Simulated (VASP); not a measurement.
# ZnO (P4_2/mnm) in VASP: a series of runs

ZnO is run at these levels: LDA; tasks: single point.

All numbers are computed with VASP 6.6.1; they aren't measurements. Logs are shortened: lines on timing, memory, paths and dates and some standing lists are left out, and cuts for length are marked.

## 1. The cell of the first run

The structure is tetragonal, space group P4_2/mnm (No. 136). Conventional cell: a = 5.518 Å, b = 5.518 Å, c = 3.259 Å, α = 90.00°, β = 90.00°, γ = 90.00°. Within 2.6 Å of Zn (site symmetry m2m) lie 4 O at 1.94 to 2.01 Å. O (site symmetry m2m) has 4 Zn at 1.94 to 2.01 Å within 2.6 Å.

## 2. Single point, LDA

INCAR

```
SYSTEM = ZnO
ALGO     = Normal         ! electronic algorithm
EDIFF    = 1E-6           ! SCF threshold, eV
ENCUT    = 600            ! plane-wave cutoff, eV
GGA_COMPAT= .FALSE.      
ISIF     = 2              ! what is computed and relaxed
ISMEAR   = 0              ! smearing method
LASPH    = .TRUE.         ! aspherical terms in the spheres
LCHARG   = .FALSE.        ! write CHGCAR
LREAL    = .FALSE.        ! projectors in reciprocal space
LWAVE    = .FALSE.        ! write WAVECAR
NBANDS   = 46             ! bands
NELM     = 120            ! most SCF steps
PREC     = Accurate       ! precision mode
SIGMA    = 0.1            ! smearing width, eV
```

KPOINTS

```
k-points
0
G
  4 4 6
  0 0 0
```

POSCAR

```
ZnO
1.0
    5.5175700700      0.0000000000      0.0000000000
    0.0000000000      5.5175700700      0.0000000000
    0.0000000000      0.0000000000      3.2587787700
Zn O
4 4
Direct
    0.1819728400      0.1819728400      0.5000000000
    0.8180271600      0.8180271600      0.5000000000
    0.6819728400      0.3180271600      0.0000000000
    0.3180271600      0.6819728400      0.0000000000
    0.8172472300      0.1827527700      0.5000000000
    0.1827527700      0.8172472300      0.5000000000
    0.6827527700      0.6827527700      0.0000000000
    0.3172472300      0.3172472300      0.0000000000
```

Potentials or basis: VASP PAW LDA potentials, release 64 (Zn, O).

Launch:

```
$ cat potpaw_LDA.64/Zn/POTCAR potpaw_LDA.64/O/POTCAR > POTCAR
$ mpirun -np 1 vasp_std > vasp.out
```

OUTCAR:

```text
SYSTEM = ZnO
   EDIFF = 1E-6
   ENCUT = 600
   ISIF = 2
   ISMEAR = 0
   LASPH = .TRUE.
   LREAL = .FALSE.
   NELM = 120
   PREC = Accurate

 ion  position               nearest neighbor table
   1  0.182  0.182  0.500-   8 1.94   8 1.94   5 2.01   6 2.01   2 2.84
   2  0.818  0.818  0.500-   7 1.94   7 1.94   5 2.01   6 2.01   1 2.84
   3  0.682  0.318  0.000-   5 1.94   5 1.94   8 2.01   7 2.01   4 2.84
   4  0.318  0.682  0.000-   6 1.94   6 1.94   8 2.01   7 2.01   3 2.84
   5  0.817  0.183  0.500-   3 1.94   3 1.94   1 2.01   2 2.01
   6  0.183  0.817  0.500-   4 1.94   4 1.94   1 2.01   2 2.01
   7  0.683  0.683  0.000-   2 1.94   2 1.94   4 2.01   3 2.01
   8  0.317  0.317  0.000-   1 1.94   1 1.94   4 2.01   3 2.01

  LATTYP: Found a simple tetragonal cell.
 ALAT       =     5.5175700700
 C/A-ratio  =     0.5906184659

  Lattice vectors:

 A1 = (   5.5175700700,   0.0000000000,   0.0000000000)
 A2 = (   0.0000000000,   5.5175700700,   0.0000000000)
 A3 = (   0.0000000000,   0.0000000000,   3.2587787700)

Analysis of symmetry for initial positions (statically):
=====================================================================
 Subroutine PRICEL returns:
 Original cell was already a primitive cell.

 Routine SETGRP: Setting up the symmetry group for a
 simple tetragonal supercell.

 Subroutine GETGRP returns: Found 16 space group operations
 (whereof  8 operations were pure point group operations)
 out of a pool of 16 trial point group operations.

The static configuration has the point symmetry D_2h.
 The point group associated with its full space group is D_4h.

Analysis of symmetry for dynamics (positions and initial velocities):
=====================================================================
 Subroutine PRICEL returns:
 Original cell was already a primitive cell.

 Routine SETGRP: Setting up the symmetry group for a
 simple tetragonal supercell.

 Subroutine GETGRP returns: Found 16 space group operations
 (whereof  8 operations were pure point group operations)
 out of a pool of 16 trial point group operations.

The dynamic configuration has the point symmetry D_2h.
 The point group associated with its full space group is D_4h.

 Subroutine INISYM returns: Found 16 space group operations
 (whereof  8 operations are pure point group operations),
 and found     1 'primitive' translations

----------------------------------------------------------------------------------------

                                     Primitive cell

  volume of cell :      99.2089

  direct lattice vectors                    reciprocal lattice vectors
     5.517570070  0.000000000  0.000000000     0.181239203  0.000000000  0.000000000
     0.000000000  5.517570070  0.000000000     0.000000000  0.181239203  0.000000000
     0.000000000  0.000000000  3.258778770     0.000000000  0.000000000  0.306863420

  length of vectors
     5.517570070  5.517570070  3.258778770     0.181239203  0.181239203  0.306863420

  position of ions in fractional coordinates (direct lattice)
     0.181972840  0.181972840  0.500000000
     0.818027160  0.818027160  0.500000000
     0.681972840  0.318027160  0.000000000
     0.318027160  0.681972840  0.000000000
     0.817247230  0.182752770  0.500000000
     0.182752770  0.817247230  0.500000000
     0.682752770  0.682752770  0.000000000
     0.317247230  0.317247230  0.000000000

  ion indices of the primitive-cell ions
   primitive index   ion index
                 1           1
                 2           2
                 3           3
                 4           4
                 5           5
                 6           6
                 7           7
                 8           8

----------------------------------------------------------------------------------------

 KPOINTS: k-points

Automatic generation of k-mesh.
 Grid dimensions read from file:
 generate k-points for:    4    4    6

 Generating k-lattice:

  Cartesian coordinates                     Fractional coordinates (reciprocal lattice)
     0.045309801  0.000000000  0.000000000     0.250000000  0.000000000  0.000000000
     0.000000000  0.045309801  0.000000000     0.000000000  0.250000000  0.000000000
     0.000000000  0.000000000  0.051143903     0.000000000  0.000000000  0.166666667

  Length of vectors
     0.045309801  0.045309801  0.051143903

  Shift w.r.t. Gamma in fractional coordinates (k-lattice)
     0.000000000  0.000000000  0.000000000

 Subroutine IBZKPT returns following result:
 ===========================================

 Found     24 irreducible k-points:

 Following reciprocal coordinates:
            Coordinates               Weight
  0.000000  0.000000  0.000000      1.000000
  0.250000  0.000000  0.000000      4.000000
  0.500000  0.000000  0.000000      2.000000
  0.250000  0.250000  0.000000      4.000000
  0.500000  0.250000  0.000000      4.000000
  0.500000  0.500000  0.000000      1.000000
[... 16 lines left out ...]
  0.500000  0.250000  0.500000      4.000000
  0.500000  0.500000  0.500000      1.000000
   k-points           NKPTS =     24   k-points in BZ     NKDIM =     24   number of bands    NBANDS=     46
   number of dos      NEDOS =    301   number of ions     NIONS =      8
   total plane-waves  NPLWV =  64512
   dimension x,y,z NGX =    48 NGY =   48 NGZ =   28
   dimension x,y,z NGXF=    96 NGYF=   96 NGZF=   56
   ions per type =               4   4
   NGX,Y,Z   is equivalent  to a cutoff of  14.46, 14.46, 14.28 a.u.
   NGXF,Y,Z  is equivalent  to a cutoff of  28.93, 28.93, 28.57 a.u.
 SYSTEM =  ZnO
   PREC   = accura    normal or accurate (medium, high low for compatibility)
   ISTART =      0    job   : 0-new  1-cont  2-samecut
   ICHARG =      2    charge: 1-file 2-atom 10-const
   ISPIN  =      1    spin polarized calculation?
   LNONCOLLINEAR =      F non collinear calculations
   LSORBIT =      F    spin-orbit coupling
   LASPH  =      T    aspherical Exc in radial PAW
   ENCUT  =  600.0 eV  44.10 Ry    6.64 a.u.  11.02 11.02  6.51*2*pi/ulx,y,z
   NELM   =    120;   NELMIN=  2; NELMDL= -5     # of ELM steps
   EDIFF  = 0.1E-05   stopping-criterion for ELM
   LREAL  =      F    real-space projection
   EDIFFG = 0.1E-04   stopping-criterion for IOM
   NSW    =      0    number of steps for IOM
   IBRION =     -1    ionic relax: 0-MD 1-quasi-New 2-CG
   NFREE  =      0    steps in history (QN), initial steepest desc. (CG)
   ISIF   =      2    stress and relaxation
   ISYM   =      2    0-nonsym 1-usesym 2-fastsym
   POTIM  = 0.5000    time-step for ionic-motion
   TEBEG  =    0.0;   TEEND  =   0.0 temperature during run
   PSTRESS=    0.0 pullay stress
   NELECT =      72.0000    total number of electrons
   NUPDOWN=      -1.0000    fix difference up-down
   EMIN   =  10.00;   EMAX   =-10.00  energy-range for DOS
   EFERMI =   0.00;   METHOD = LEGACY
   ISMEAR =     0;   SIGMA  =   0.10  broadening in eV -4-tet -1-fermi 0-gaus
   EFERMI_NEDOS =   21; number of points for ismear=-14 and -15
   IALGO  =     38    algorithm
   IMIX   =      4    mixing-type and parameters
     AMIX     =   0.40;   BMIX     =  1.00
     AMIX_MAG =   1.60;   BMIX_MAG =  1.00
  volume/ion in A,a.u.               =      12.40        83.69
  Fermi-wavevector in a.u.,A,eV,Ry     =   1.471190  2.780146 29.448455  2.164400
  Thomas-Fermi vector in A             =   2.586356
   LORBIT       =      0    0 simple, 1 ext, 2 COOP (PROOUT), +10 PAW based schemes
   GGA     = CA    functional components
   LHFCALC =     F    Hartree Fock is set to
   AEXX    =    0.0000 exact exchange contribution
   IVDW    =     0    specifies the selected vdW correction
   LEPSILON=     F    determine dielectric tensor
   LRPA    =     F    only Hartree local field effects (RPA)
 non-spin polarized calculation
 Gauss-broadening in eV      SIGMA  =   0.10
  energy-cutoff  :      600.00
  volume of cell :       99.21
 maximum number of plane-waves:      3344
 NGX is ok and might be reduce to    48

 number of electron      72.0000031 magnetization

 Free energy of the ion-electron system (eV)
  ---------------------------------------------------
  ext. energy  EPLUGINS =         0.00000000
  ---------------------------------------------------
  free energy    TOTEN  =       -41.96622779 eV

  energy without entropy =      -41.96622779  energy(sigma->0) =      -41.96622779

 E-fermi :   1.0320     XC(G=0): -11.1814

 val. band max:        0.6582000926   @ k =   0.0000   0.0000   0.0000
 cond. band min:       1.4061799112   @ k =   0.0000   0.0000   0.0000
 fundamental gap:      0.7479798187
 Fermi energy:         1.0319574913

 k-point     1 :       0.0000    0.0000    0.0000
  band No.  band energies     occupation
      1     -17.1644      2.00000
      2     -16.4089      2.00000
      3     -16.4089      2.00000
      4     -16.3093      2.00000
      5      -5.7490      2.00000
      6      -5.5192      2.00000
[... 38 lines left out ...]
     45      10.8451      0.00000
     46      12.6846      0.00000

 k-point     2 :       0.2500    0.0000    0.0000
  band No.  band energies     occupation
      1     -17.0755      2.00000
      2     -16.5752      2.00000
      3     -16.3750      2.00000
      4     -16.2707      2.00000
      5      -5.7372      2.00000
      6      -5.5691      2.00000
[... 38 lines left out ...]
     45      11.4677      0.00000
     46      12.0660      0.00000

 k-point     3 :       0.5000    0.0000    0.0000
  band No.  band energies     occupation
      1     -16.8460      2.00000
      2     -16.8460      2.00000
      3     -16.3046      2.00000
      4     -16.3046      2.00000
      5      -5.6701      2.00000
      6      -5.6701      2.00000
[... 38 lines left out ...]
     45      11.5480      0.00000
     46      11.5480      0.00000

 k-point     4 :       0.2500    0.2500    0.0000
  band No.  band energies     occupation
      1     -16.9943      2.00000
      2     -16.5985      2.00000
      3     -16.4255      2.00000
      4     -16.2838      2.00000
      5      -5.7523      2.00000
      6      -5.6291      2.00000
[... 920 lines left out ...]
     45       9.5177      0.00000
     46      10.2907      0.00000

 k-point    23 :       0.5000    0.2500    0.5000
  band No.  band energies     occupation
      1     -16.4644      2.00000
      2     -16.4644      2.00000
      3     -16.1962      2.00000
      4     -16.1962      2.00000
      5      -5.4818      2.00000
      6      -5.4818      2.00000
[... 38 lines left out ...]
     45      10.1719      0.00000
     46      10.1719      0.00000

 k-point    24 :       0.5000    0.5000    0.5000
  band No.  band energies     occupation
      1     -16.4545      2.00000
      2     -16.4545      2.00000
      3     -16.2009      2.00000
      4     -16.2009      2.00000
      5      -5.5686      2.00000
      6      -5.5686      2.00000
[... 38 lines left out ...]
     45      10.8601      0.00000
     46      10.8601      0.00000

------------------------ aborting loop because EDIFF is reached ----------------------------------------

  FORCE on cell =-STRESS in cart. coord.  units (eV):
  Direction    XX          YY          ZZ          XY          YZ          ZX
  --------------------------------------------------------------------------------------
  -------------------------------------------------------------------------------------
  Total       -3.2460607     -3.2460607     -3.8916430     -0.0000000      0.0000000      0.0000000
  in kB      -52.4223663    -52.4223663    -62.8482208     -0.0000000      0.0000000      0.0000000
  external PRESSURE =     -55.8976511 kB  Pullay stress =       0.0000000 kB

 VOLUME and BASIS-vectors are now :
 -----------------------------------------------------------------------------
  energy-cutoff  :      600.00
  volume of cell :       99.21
      direct lattice vectors                 reciprocal lattice vectors
     5.517570070  0.000000000  0.000000000     0.181239203  0.000000000  0.000000000
     0.000000000  5.517570070  0.000000000     0.000000000  0.181239203  0.000000000
     0.000000000  0.000000000  3.258778770     0.000000000  0.000000000  0.306863420

 POSITION                                       TOTAL-FORCE (eV/Angst)
 -----------------------------------------------------------------------------------
      1.00405      1.00405      1.62939        -0.017896     -0.017896      0.000000
      4.51352      4.51352      1.62939         0.017896      0.017896     -0.000000
      3.76283      1.75474      0.00000        -0.017896      0.017896     -0.000000
      1.75474      3.76283      0.00000         0.017896     -0.017896      0.000000
      4.50922      1.00835      1.62939         0.034481     -0.034481     -0.000000
      1.00835      4.50922      1.62939        -0.034481      0.034481      0.000000
      3.76714      3.76714      0.00000        -0.034481     -0.034481     -0.000000
      1.75043      1.75043      0.00000         0.034481      0.034481      0.000000
 -----------------------------------------------------------------------------------
    total drift:                                0.000000      0.000000      0.000000

  FREE ENERGIE OF THE ION-ELECTRON SYSTEM (eV)
  ---------------------------------------------------
  free  energy   TOTEN  =       -41.9662277909 eV

  energy  without entropy=      -41.9662277900  energy(sigma->0) =      -41.96622779
```

It took 4 min on 1 thread of Oxide Virtual Turin-like, shared host; peak memory 0.22 GiB.

Results:

| Quantity | Value |
| --- | --- |
| Free energy | -41.9662 eV |
| Pressure | -5.6 GPa |
| Largest force | 0.049 eV/Å |
| Band gap on the k mesh | 0.75 eV |

Forces in eV/Å, atoms in the order of the input:
```
Zn  -0.018 -0.018  0.000
Zn   0.018  0.018  0.000
Zn  -0.018  0.018  0.000
Zn   0.018 -0.018  0.000
O    0.034 -0.034  0.000
O   -0.034  0.034  0.000
O   -0.034 -0.034  0.000
O    0.034  0.034  0.000
```

Caveat: the cell stands under tension; semilocal functionals underestimate gaps, and a narrow one can read as zero.

## 3. Single point, LDA

This run uses another cell than the first one, of 11.85 Å³/atom.

INCAR

```
SYSTEM = ZnO
PREC = Accurate ; ENCUT = 600
EDIFF = 1E-6 ; ISMEAR = 0
SIGMA = 0.02 ; LREAL = .False.
LASPH = .True. ; NELM = 120
ALGO = Normal ; ISIF = 2
LWAVE = .False. ; LCHARG = .False.
NBANDS = 46 ; GGA_COMPAT = .False.
```

KPOINTS

```
regular mesh
0
Gamma
  8 8 12
  0 0 0
```

POSCAR

```
ZnO
1.0
    5.4402170452      0.0000000000      0.0000000000
    0.0000000000      5.4402170452      0.0000000000
    0.0000000000      0.0000000000      3.2039447895
Zn O
4 4
Direct
    0.1821993892      0.1821993892      0.5000000000
    0.8178006108      0.8178006108      0.5000000000
    0.6821993892      0.3178006108      0.0000000000
    0.3178006108      0.6821993892      0.0000000000
    0.8179098567      0.1820901433      0.5000000000
    0.1820901433      0.8179098567      0.5000000000
    0.6820901433      0.6820901433      0.0000000000
    0.3179098567      0.3179098567      0.0000000000
```

Potentials or basis: VASP PAW LDA potentials, release 64 (Zn, O).

Launch:

```
$ cat potpaw_LDA.64/Zn/POTCAR potpaw_LDA.64/O/POTCAR > POTCAR
$ mpirun -np 1 vasp_std > vasp.out
```

Run time: 13 min. Hardware: 1 thread of Oxide Virtual Turin-like, shared host; peak memory 0.45 GiB.

It converged, with:

| Quantity | Value |
| --- | --- |
| Free energy | -42.0261 eV |
| Pressure | 1.0 GPa |
| Band gap on the k mesh | 0.79 eV |

Stress tensor (GPa, compression positive):
```
0.91 0.00 0.00
0.00 0.91 0.00
0.00 0.00 1.20
```

Levels at points of the mesh, in eV from the valence-band top:
```csv
k point,band 34,band 35,band 36,band 37,band 38,band 39
"(0.00, 0.00, 0.00)",-0.21,-0.21,0.00,0.79,5.34,5.34
"(0.50, 0.00, 0.00)",-0.54,-0.46,-0.46,3.22,3.22,6.10
"(0.50, 0.50, 0.00)",-0.93,-0.83,-0.83,4.30,4.30,4.60
"(0.00, 0.00, 0.50)",-1.95,-1.42,-1.42,5.90,5.90,7.88
"(0.50, 0.00, 0.50)",-1.71,-1.15,-1.15,5.96,5.96,6.68
"(0.50, 0.50, 0.50)",-1.49,-1.45,-1.45,5.34,5.34,5.98
```

Caveat: semilocal functionals underestimate gaps, and a narrow one can read as zero.
